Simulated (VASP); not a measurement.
# AlRuN (P3m1) in VASP: single point with PBE

Aim: the single point of AlRuN with PBE.

All numbers are computed with VASP 6.6.1; they aren't measurements. Logs are shortened: lines on timing, memory, paths and dates and some standing lists are left out, and cuts for length are marked.

## Step 1: The cell of the first run

Symmetry: P3m1, No. 156, trigonal system. The conventional cell has a = 3.123 Å, b = 3.123 Å, c = 4.310 Å, α = 90.00°, β = 90.00°, γ = 120.00°. Al (site symmetry 3m) has 3 N at 1.83 Å within 2.4 Å. Ru (site symmetry 3m) has 2 N at 2.08 to 2.23 Å and 3 Al at 2.62 Å within 2.8 Å. Within 2.4 Å of N (site symmetry 3m) lie 3 Al at 1.83 Å and 2 Ru at 2.08 to 2.23 Å.

The cell was generated, and may not be a known phase.

## Step 2: Single point, PBE, collinear spin, ferromagnetic start

INCAR reads:

```
PREC = Accurate
ENCUT = 520
EDIFF = 1E-7
ISMEAR = 0
SIGMA = 0.1
LREAL = False
LASPH = True
NELM = 150
ALGO = Normal
ISIF = 2
LWAVE = False
LCHARG = False
ISPIN = 2
MAGMOM = 0 0.33 0
LORBIT = 11
LMAXMIX = 4
GGA = PE
NBANDS = 22
```

KPOINTS reads:

```
regular mesh
0
Gamma
  12 12 8
```

POSCAR reads:

```
AlRuN
1.0
    3.1234774182      0.0000000000      0.0000000000
   -1.5617387091      2.7050107923      0.0000000000
    0.0000000000      0.0000000000      4.3099995428
Al Ru N
1 1 1
Direct
    0.3333333333      0.6666666667      0.3182225770
    0.6666666667      0.3333333333      0.7578047761
    0.6666666667      0.3333333333      0.2411318170
```

Potentials or basis: VASP PAW PBE potentials, release 64 (Al, Ru_pv, N).

On the command line:

```bash
> cat potpaw_PBE.64/Al/POTCAR potpaw_PBE.64/Ru_pv/POTCAR potpaw_PBE.64/N/POTCAR > POTCAR
> mpirun -np 1 vasp_std > vasp.out
```

OUTCAR:

```text
PREC = Accurate
   ENCUT = 520
   EDIFF = 1E-7
   ISMEAR = 0
   LREAL = False
   LASPH = True
   NELM = 150
   ISIF = 2
   ISPIN = 2
   LORBIT = 11
   GGA = PE

 ion  position               nearest neighbor table
   1  0.333  0.667  0.318-   3 1.83   3 1.83   3 1.83   2 2.62   2 2.62   2 2.62   2 3.01   2 3.01
                             2 3.01
   2  0.667  0.333  0.758-   3 2.08   3 2.23   1 2.62   1 2.62   1 2.62   1 3.01   1 3.01   1 3.01

   3  0.667  0.333  0.241-   1 1.83   1 1.83   1 1.83   2 2.08   2 2.23

  LATTYP: Found a hexagonal cell.
 ALAT       =     3.1234774182
 C/A-ratio  =     1.3798721635

  Lattice vectors:

 A1 = (   3.1234774182,   0.0000000000,   0.0000000000)
 A2 = (  -1.5617387091,   2.7050107923,   0.0000000000)
 A3 = (   0.0000000000,   0.0000000000,   4.3099995428)

Analysis of symmetry for initial positions (statically):
=====================================================================
 Subroutine PRICEL returns:
 Original cell was already a primitive cell.

 Routine SETGRP: Setting up the symmetry group for a
 hexagonal supercell.

 Subroutine GETGRP returns: Found  6 space group operations
 (whereof  6 operations were pure point group operations)
 out of a pool of 24 trial point group operations.

The static configuration has the point symmetry C_3v.

Analysis of symmetry for dynamics (positions and initial velocities):
=====================================================================
 Subroutine PRICEL returns:
 Original cell was already a primitive cell.

 Routine SETGRP: Setting up the symmetry group for a
 hexagonal supercell.

 Subroutine GETGRP returns: Found  6 space group operations
 (whereof  6 operations were pure point group operations)
 out of a pool of 24 trial point group operations.

The dynamic configuration has the point symmetry C_3v.

Analysis of structural, dynamic, and magnetic symmetry:
=====================================================================
 Subroutine PRICEL returns:
 Original cell was already a primitive cell.

 Routine SETGRP: Setting up the symmetry group for a
 hexagonal supercell.

 Subroutine GETGRP returns: Found  6 space group operations
 (whereof  6 operations were pure point group operations)
 out of a pool of 24 trial point group operations.

The overall configuration has the point symmetry C_3v.

 Subroutine INISYM returns: Found  6 space group operations
 (whereof  6 operations are pure point group operations),
 and found     1 'primitive' translations

----------------------------------------------------------------------------------------

                                     Primitive cell

  volume of cell :      36.4154

  direct lattice vectors                    reciprocal lattice vectors
     3.123477418  0.000000000  0.000000000     0.320155988  0.184842146  0.000000000
    -1.561738709  2.705010792  0.000000000     0.000000000  0.369684292  0.000000000
     0.000000000  0.000000000  4.309999543     0.000000000  0.000000000  0.232018586

  length of vectors
     3.123477418  3.123477418  4.309999543     0.369684292  0.369684292  0.232018586

  position of ions in fractional coordinates (direct lattice)
     0.333333333  0.666666667  0.318222577
     0.666666667  0.333333333  0.757804776
     0.666666667  0.333333333  0.241131817

  ion indices of the primitive-cell ions
   primitive index   ion index
                 1           1
                 2           2
                 3           3

----------------------------------------------------------------------------------------

 KPOINTS: regular mesh

Automatic generation of k-mesh.
 Grid dimensions read from file:
 generate k-points for:   12   12    8

 Generating k-lattice:

  Cartesian coordinates                     Fractional coordinates (reciprocal lattice)
     0.026679666  0.015403512  0.000000000     0.083333333  0.000000000  0.000000000
     0.000000000  0.030807024  0.000000000     0.000000000  0.083333333  0.000000000
     0.000000000  0.000000000  0.029002323     0.000000000  0.000000000  0.125000000

  Length of vectors
     0.030807024  0.030807024  0.029002323

  Shift w.r.t. Gamma in fractional coordinates (k-lattice)
     0.000000000  0.000000000  0.000000000

 Subroutine IBZKPT returns following result:
 ===========================================

 Found    131 irreducible k-points:

 Following reciprocal coordinates:
            Coordinates               Weight
  0.000000  0.000000  0.000000      1.000000
  0.083333 -0.000000  0.000000      6.000000
  0.166667  0.000000  0.000000      6.000000
  0.250000 -0.000000  0.000000      6.000000
  0.333333  0.000000  0.000000      6.000000
  0.416667  0.000000  0.000000      6.000000
[... 16 lines left out ...]
  0.166667  0.000000  0.125000      6.000000
  0.000000  0.166667  0.125000      6.000000
 [... further k-points ...]
   k-points           NKPTS =    131   k-points in BZ     NKDIM =    131   number of bands    NBANDS=     22
   number of dos      NEDOS =    301   number of ions     NIONS =      3
   total plane-waves  NPLWV =  18432
   dimension x,y,z NGX =    24 NGY =   24 NGZ =   32
   dimension x,y,z NGXF=    48 NGYF=   48 NGZF=   64
   ions per type =               1   1   1
   NGX,Y,Z   is equivalent  to a cutoff of  12.77, 12.77, 12.34 a.u.
   NGXF,Y,Z  is equivalent  to a cutoff of  25.55, 25.55, 24.69 a.u.
 SYSTEM =  unknown system
   PREC   = accura    normal or accurate (medium, high low for compatibility)
   ISTART =      0    job   : 0-new  1-cont  2-samecut
   ICHARG =      2    charge: 1-file 2-atom 10-const
   ISPIN  =      2    spin polarized calculation?
   LNONCOLLINEAR =      F non collinear calculations
   LSORBIT =      F    spin-orbit coupling
   LASPH  =      T    aspherical Exc in radial PAW
   ENCUT  =  520.0 eV  38.22 Ry    6.18 a.u.   5.81  5.81  8.01*2*pi/ulx,y,z
   NELM   =    150;   NELMIN=  2; NELMDL= -5     # of ELM steps
   EDIFF  = 0.1E-06   stopping-criterion for ELM
   LREAL  =      F    real-space projection
   EDIFFG = 0.1E-05   stopping-criterion for IOM
   NSW    =      0    number of steps for IOM
   IBRION =     -1    ionic relax: 0-MD 1-quasi-New 2-CG
   NFREE  =      0    steps in history (QN), initial steepest desc. (CG)
   ISIF   =      2    stress and relaxation
   ISYM   =      2    0-nonsym 1-usesym 2-fastsym
   POTIM  = 0.5000    time-step for ionic-motion
   TEBEG  =    0.0;   TEEND  =   0.0 temperature during run
   PSTRESS=    0.0 pullay stress
   NELECT =      22.0000    total number of electrons
   NUPDOWN=      -1.0000    fix difference up-down
   EMIN   =  10.00;   EMAX   =-10.00  energy-range for DOS
   EFERMI =   0.00;   METHOD = LEGACY
   ISMEAR =     0;   SIGMA  =   0.10  broadening in eV -4-tet -1-fermi 0-gaus
   EFERMI_NEDOS =   21; number of points for ismear=-14 and -15
   IALGO  =     38    algorithm
   IMIX   =      4    mixing-type and parameters
     AMIX     =   0.40;   BMIX     =  1.00
     AMIX_MAG =   1.60;   BMIX_MAG =  1.00
  volume/ion in A,a.u.               =      12.14        81.91
  Fermi-wavevector in a.u.,A,eV,Ry     =   1.383951  2.615289 26.059533  1.915322
  Thomas-Fermi vector in A             =   2.508501
   LORBIT       =     11    0 simple, 1 ext, 2 COOP (PROOUT), +10 PAW based schemes
   GGA     = PE    functional components
   LHFCALC =     F    Hartree Fock is set to
   AEXX    =    0.0000 exact exchange contribution
   IVDW    =     0    specifies the selected vdW correction
   LEPSILON=     F    determine dielectric tensor
   LRPA    =     F    only Hartree local field effects (RPA)
 spin polarized calculation
 Gauss-broadening in eV      SIGMA  =   0.10
  energy-cutoff  :      520.00
  volume of cell :       36.42
 maximum number of plane-waves:       994
   NGX = 11   NGY = 11   NGZ = 17

 number of electron      21.9999996 magnetization       0.0964476

 Free energy of the ion-electron system (eV)
  ---------------------------------------------------
  ext. energy  EPLUGINS =         0.00000000
  ---------------------------------------------------
  free energy    TOTEN  =       -21.94133828 eV

  energy without entropy =      -21.92573391  energy(sigma->0) =      -21.93353610

 E-fermi :   9.2208     XC(G=0): -11.9437

 val. band max:        9.2189670701   @ k =   0.0833   0.0833   0.3750
 cond. band min:       9.2212268381   @ k =   0.3333   0.1667   0.5000
 fundamental gap:      0.0022597680
 Fermi energy:         9.2207680700

 spin component 1

 k-point     1 :       0.0000    0.0000    0.0000
  band No.  band energies     occupation
      1     -33.5457      1.00000
      2     -33.0282      1.00000
      3     -33.0282      1.00000
      4      -8.0967      1.00000
      5       3.4847      1.00000
      6       4.4286      1.00000
[... 14 lines left out ...]
     21      24.2096      0.00000
     22      27.7852      0.00000

 k-point     2 :       0.0833   -0.0000    0.0000
  band No.  band energies     occupation
      1     -33.5442      1.00000
      2     -33.0397      1.00000
      3     -33.0311      1.00000
      4      -8.0265      1.00000
      5       3.5146      1.00000
      6       4.3249      1.00000
[... 14 lines left out ...]
     21      24.1865      0.00000
     22      27.0613      0.00000

 k-point     3 :       0.1667    0.0000    0.0000
  band No.  band energies     occupation
      1     -33.5401      1.00000
      2     -33.0707      1.00000
      3     -33.0388      1.00000
      4      -7.8268      1.00000
      5       3.4338      1.00000
      6       4.0509      1.00000
[... 14 lines left out ...]
     21      24.1399      0.00000
     22      25.3290      0.00000
[... 476 lines left out ...]
 k-point    23 :       0.1667    0.0000    0.1250
  band No.  band energies     occupation
      1     -33.5411      1.00000
      2     -33.0707      1.00000
      3     -33.0387      1.00000
      4      -7.7606      1.00000
      5       3.2432      1.00000
      6       3.7892      1.00000
[... 14 lines left out ...]
     21      23.7971      0.00000
     22      25.8041      0.00000

 k-point    24 :       0.0000    0.1667    0.1250
  band No.  band energies     occupation
      1     -33.5411      1.00000
      2     -33.0707      1.00000
      3     -33.0387      1.00000
      4      -7.7606      1.00000
      5       3.2511      1.00000
      6       3.7770      1.00000
[... 14 lines left out ...]
     21      23.4954      0.00000
     22      25.0948      0.00000

 [... further k-points ...]

 spin component 2

 k-point     1 :       0.0000    0.0000    0.0000
  band No.  band energies     occupation
      1     -33.4933      1.00000
      2     -32.9521      1.00000
      3     -32.9521      1.00000
      4      -8.0894      1.00000
      5       3.4899      1.00000
      6       4.4478      1.00000
[... 14 lines left out ...]
     21      24.2121      0.00000
     22      27.8055      0.00000

 k-point     2 :       0.0833   -0.0000    0.0000
  band No.  band energies     occupation
      1     -33.4919      1.00000
      2     -32.9635      1.00000
      3     -32.9549      1.00000
      4      -8.0192      1.00000
      5       3.5206      1.00000
      6       4.3394      1.00000
[... 14 lines left out ...]
     21      24.1897      0.00000
     22      27.0821      0.00000

 k-point     3 :       0.1667    0.0000    0.0000
  band No.  band energies     occupation
      1     -33.4878      1.00000
      2     -32.9946      1.00000
      3     -32.9626      1.00000
      4      -7.8193      1.00000
      5       3.4439      1.00000
      6       4.0555      1.00000
[... 14 lines left out ...]
     21      24.1450      0.00000
     22      25.3525      0.00000
[... 476 lines left out ...]
 k-point    23 :       0.1667    0.0000    0.1250
  band No.  band energies     occupation
      1     -33.4887      1.00000
      2     -32.9946      1.00000
      3     -32.9626      1.00000
      4      -7.7531      1.00000
      5       3.2494      1.00000
      6       3.7993      1.00000
[... 14 lines left out ...]
     21      23.8059      0.00000
     22      25.8244      0.00000

 k-point    24 :       0.0000    0.1667    0.1250
  band No.  band energies     occupation
      1     -33.4887      1.00000
      2     -32.9946      1.00000
      3     -32.9626      1.00000
      4      -7.7531      1.00000
      5       3.2572      1.00000
      6       3.7872      1.00000
[... 14 lines left out ...]
     21      23.5038      0.00000
     22      25.1132      0.00000

 [... further k-points ...]

------------------------ aborting loop because EDIFF is reached ----------------------------------------

  FORCE on cell =-STRESS in cart. coord.  units (eV):
  Direction    XX          YY          ZZ          XY          YZ          ZX
  --------------------------------------------------------------------------------------
  -------------------------------------------------------------------------------------
  Total       -0.0484269     -0.0484269      0.0141625      0.0000000      0.0000000      0.0000000
  in kB       -2.1306518     -2.1306518      0.6231116      0.0000000      0.0000000      0.0000000
  external PRESSURE =      -1.2127306 kB  Pullay stress =       0.0000000 kB

 VOLUME and BASIS-vectors are now :
 -----------------------------------------------------------------------------
  energy-cutoff  :      520.00
  volume of cell :       36.42
      direct lattice vectors                 reciprocal lattice vectors
     3.123477418  0.000000000  0.000000000     0.320155988  0.184842146  0.000000000
    -1.561738709  2.705010792  0.000000000     0.000000000  0.369684292  0.000000000
     0.000000000  0.000000000  4.309999543     0.000000000  0.000000000  0.232018586

 POSITION                                       TOTAL-FORCE (eV/Angst)
 -----------------------------------------------------------------------------------
     -0.00000      1.80334      1.37154        -0.000000      0.000000     -0.014275
      1.56174      0.90167      3.26614        -0.000000      0.000000      0.001609
      1.56174      0.90167      1.03928         0.000000     -0.000000      0.012666
 -----------------------------------------------------------------------------------
    total drift:                               -0.000000      0.000000      0.000102

  FREE ENERGIE OF THE ION-ELECTRON SYSTEM (eV)
  ---------------------------------------------------
  free  energy   TOTEN  =       -21.9413382850 eV

  energy  without entropy=      -21.9257339070  energy(sigma->0) =      -21.93353610

 total charge

# of ion       s       p       d       tot
------------------------------------------
    1        0.368   0.468   0.000   0.836
    2        0.293   6.186   6.029  12.509
    3        1.221   2.633   0.000   3.855
--------------------------------------------------
tot          1.883   9.287   6.029  17.199

 magnetization (x)

# of ion       s       p       d       tot
------------------------------------------
    1       -0.000  -0.000   0.000  -0.001
    2        0.000   0.001   0.088   0.089
    3        0.000   0.005   0.000   0.005
--------------------------------------------------
tot          0.000   0.005   0.088   0.093
```

It took 3.9 min on 1 thread of Intel Xeon 8259CL, shared host; peak memory 0.29 GiB.

What came out:

```yaml
Free_energy: -21.9413 eV
Pressure: -0.1 GPa
Largest_force: 0.014 eV/Å
Net_moment: 0.10 μB per cell
Site_moments: Al -0.00; Ru +0.09; N +0.01 μB
Valence_electrons_inside_the_program's_atomic_spheres: Al 0.84; Ru 12.51; N 3.85
```

Forces on the atoms (eV/Å):
```
Al   0.000  0.000 -0.014
Ru   0.000  0.000  0.002
N    0.000  0.000  0.013
```

Caveat: an empty level that is flat over the whole mesh can mark a ghost state of the potentials, or a narrow d or f band.
